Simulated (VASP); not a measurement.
BAs, 2 atoms in the cell. It takes space group F-43m (No. 216, cubic). Conventional cell: a = 4.732 Å, b = 4.732 Å, c = 4.732 Å, α = 90.00°, β = 90.00°, γ = 90.00°. B (site symmetry -43m) has 4 As at 2.05 Å within 2.7 Å. As (site symmetry -43m) has 4 B at 2.05 Å within 2.7 Å. 

```yaml
Program: VASP 6.6.1
Task: single point
Functional: LDA
Potentials_or_basis: VASP PAW LDA potentials, release 64 (B, As)
Cutoff: 500 eV
k_mesh: 10 × 10 × 10
Occupations: gaussian, width 0.02 eV
Spin: no spin polarisation
Dipole_correction: no
Further_INCAR_settings: ALGO = Normal; EDIFF = 1e-06; NBANDS = 11
```

Potentials or basis: VASP PAW LDA potentials, release 64 (B, As).

Command:

```bash
$ cat potpaw_LDA.64/B/POTCAR potpaw_LDA.64/As/POTCAR > POTCAR
$ mpirun -np 1 vasp_std > vasp.out
```

Hardware: 1 thread of Intel(R) Xeon(R) Processor (Emerald Rapids), on a shared host.

**Question.** How long does it take, and how much memory?

**Answer.** It took 8.9 s on 1 thread of Intel(R) Xeon(R) Processor (Emerald Rapids), on a shared host, peak memory 0.13 GiB. Counts: scf iterations 12, k points 47.
